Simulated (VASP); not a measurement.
# Si4C3 (P6/mmm) in VASP: further runs, part 2 of 2

VASP 6.6.1. The steps go on from the part before.

## (5) Single point, PBE

This run uses another cell than the first one, of 12.66 Å³/atom.

INCAR

```
  PREC = Accurate
  ENCUT = 600
  EDIFF = 1E-6
  ISMEAR = 0
  SIGMA = 0.2
  LREAL = False
  LASPH = True
  NELM = 120
  ALGO = Normal
  ISIF = 2
  LWAVE = False
  LCHARG = True
  GGA = PE
  LELF = True
  LVHAR = True
  NBANDS = 23
  GGA_COMPAT = False
```

KPOINTS

```
Automatic mesh
0
Gamma
  4 4 3
```

POSCAR

```
Si4C3
1.0
    4.4227813710      0.0000000000      0.0000000000
   -2.2113906855      3.8302410227      0.0000000000
    0.0000000000      0.0000000000      5.2319440300
Si C
4 3
Direct
    0.3333333333      0.6666666667      0.2370520748
    0.6666666667      0.3333333333      0.2370520748
    0.6666666667      0.3333333333      0.7629479252
    0.3333333333      0.6666666667      0.7629479252
    0.0000000000      0.0000000000      0.7486879206
    0.0000000000      0.0000000000      0.2513120794
    0.0000000000      0.0000000000      0.5000000000
```

Potentials or basis: VASP PAW PBE potentials, release 64 (Si, C).

The run is started by

```sh
$ cat potpaw_PBE.64/Si/POTCAR potpaw_PBE.64/C/POTCAR > POTCAR
$ mpirun -np 1 vasp_std > vasp.out
```

OUTCAR:

```text
PREC = Accurate
   ENCUT = 600
   EDIFF = 1E-6
   ISMEAR = 0
   LREAL = False
   LASPH = True
   NELM = 120
   ISIF = 2
   GGA = PE

 ion  position               nearest neighbor table
   1  0.333  0.667  0.237-   4 2.48   2 2.55   2 2.55   2 2.55   6 2.55   6 2.55   6 2.55   4 2.75

   2  0.667  0.333  0.237-   3 2.48   1 2.55   1 2.55   1 2.55   6 2.55   6 2.55   6 2.55   3 2.75

   3  0.667  0.333  0.763-   2 2.48   4 2.55   4 2.55   4 2.55   5 2.55   5 2.55   5 2.55   2 2.75

   4  0.333  0.667  0.763-   1 2.48   3 2.55   3 2.55   3 2.55   5 2.55   5 2.55   5 2.55   1 2.75

   5  0.000  0.000  0.749-   7 1.30   4 2.55   3 2.55   3 2.55   4 2.55   3 2.55   4 2.55
   6  0.000  0.000  0.251-   7 1.30   2 2.55   1 2.55   2 2.55   1 2.55   2 2.55   1 2.55
   7  0.000  0.000  0.500-   5 1.30   6 1.30

  LATTYP: Found a hexagonal cell.
 ALAT       =     4.4227813710
 C/A-ratio  =     1.1829533479

  Lattice vectors:

 A1 = (   4.4227813710,   0.0000000000,   0.0000000000)
 A2 = (  -2.2113906855,   3.8302410227,   0.0000000000)
 A3 = (   0.0000000000,   0.0000000000,   5.2319440300)

[... 171 lines left out ...]
 cond. band min:       7.7863618202   @ k =   0.2500   0.0000   0.3333
 fundamental gap:      0.1144220293
 Fermi energy:         7.6869554328

 k-point     1 :       0.0000    0.0000    0.0000
  band No.  band energies     occupation
      1      -9.0273      2.00000
      2      -5.6843      2.00000
      3      -3.4115      2.00000
      4       0.8323      2.00000
      5       1.5428      2.00000
      6       1.5428      2.00000
[... 197 lines left out ...]
     22      13.0329      0.00000
     23      13.5466      0.00000

------------------------ aborting loop because EDIFF is reached ----------------------------------------

  FORCE on cell =-STRESS in cart. coord.  units (eV):
  Direction    XX          YY          ZZ          XY          YZ          ZX
  --------------------------------------------------------------------------------------
  -------------------------------------------------------------------------------------
  Total        0.0041369      0.0041369      0.2719108     -0.0000000      0.0000000      0.0000000
  in kB        0.0747818      0.0747818      4.9153262     -0.0000000      0.0000000      0.0000000
  external PRESSURE =       1.6882966 kB  Pullay stress =       0.0000000 kB

 VOLUME and BASIS-vectors are now :
 -----------------------------------------------------------------------------
  energy-cutoff  :      600.00
  volume of cell :       88.63
      direct lattice vectors                 reciprocal lattice vectors
     4.422781371  0.000000000  0.000000000     0.226102065  0.130540088  0.000000000
    -2.211390686  3.830241023  0.000000000     0.000000000  0.261080176  0.000000000
     0.000000000  0.000000000  5.231944030     0.000000000  0.000000000  0.191133543

 POSITION                                       TOTAL-FORCE (eV/Angst)
 -----------------------------------------------------------------------------------
     -0.00000      2.55349      1.24024        -0.000000      0.000000     -0.047307
      2.21139      1.27675      1.24024         0.000000     -0.000000     -0.047307
      2.21139      1.27675      3.99170         0.000000     -0.000000      0.047307
     -0.00000      2.55349      3.99170        -0.000000      0.000000      0.047307
      0.00000      0.00000      3.91709         0.000000      0.000000      0.037338
      0.00000      0.00000      1.31485        -0.000000     -0.000000     -0.037338
      0.00000      0.00000      2.61597        -0.000000      0.000000      0.000000
 -----------------------------------------------------------------------------------
    total drift:                               -0.000000     -0.000000      0.000000

  FREE ENERGIE OF THE ION-ELECTRON SYSTEM (eV)
  ---------------------------------------------------
  free  energy   TOTEN  =       -40.7118521102 eV

  energy  without entropy=      -40.6313266675  energy(sigma->0) =      -40.67158939
```

stdout:

```text
POSCAR found type information on POSCAR SiC
 POSCAR found :  2 types and       7 ions
 scaLAPACK will be used
 LDA part: xc-table for (Slater+PW92), standard interpolation
 POSCAR, INCAR and KPOINTS ok, starting setup
 FFT: planning ... GRIDC
 FFT: planning ... GRID_SOFT
 FFT: planning ... GRID
 WAVECAR not read
 entering main loop
```

Run time: 13 s. Hardware: 1 thread of Intel Xeon 8481C, shared host; peak memory 0.22 GiB.

Results:

```yaml
Free_energy: -40.7119 eV
Pressure: 0.2 GPa
Largest_force: 0.047 eV/Å
Band_gap_on_the_k_mesh: zero (bands 14 and 15 overlap by 2.09 eV)
```

Forces on the atoms (eV/Å):
```
Si   0.000  0.000 -0.047
Si   0.000  0.000 -0.047
Si   0.000  0.000  0.047
Si   0.000  0.000  0.047
C    0.000  0.000  0.037
C    0.000  0.000 -0.037
C    0.000  0.000  0.000
```

Stress tensor (GPa, compression positive):
```
0.01 0.00 0.00
0.00 0.01 0.00
0.00 0.00 0.49
```

Caveat: the k points lie up to 0.41 Å⁻¹ apart, too coarse for converged energies and pressures of a metal.

## (6) Overview

| task | cell | gap on the mesh (eV) | pressure (GPa) |
| --- | --- | --- | --- |
| single point | a = 5.067, b = 5.067, c = 3.793 Å, angles 90.0, 90.0, 120.0°, 7 atoms, atomic positions A | none | -0.3 |
| single point | a = 6.073, b = 6.073, c = 3.493 Å, angles 90.0, 90.0, 120.0°, 7 atoms, atomic positions B | none | 0.0 |
| relaxation of cell and atoms | relaxed from a = 4.495, b = 4.495, c = 5.756 Å, angles 90.0, 90.0, 120.0°, 7 atoms, atomic positions B | none | 0.1 |
| single point | a = 4.423, b = 4.423, c = 5.232 Å, angles 90.0, 90.0, 120.0°, 7 atoms, atomic positions C | none | 0.2 |

Alike in all rows: level PBE; potentials or basis VASP PAW PBE potentials, release 64 (Si, C); no spin polarisation; k mesh 4 × 4 × 3; cutoff (eV) 600; smearing gaussian 0.2 eV.

Caveats: all runs use coarse meshes; semilocal functionals underestimate gaps, and a narrow one can read as zero (at least some runs); a cell axis changed by over 15 % at a fixed basis, so the end point is rough (at least some runs).

Absolute energies hang on the potentials; compare differences alone.

The gap in the log of VASP goes by the Fermi energy; the results here count the filled bands.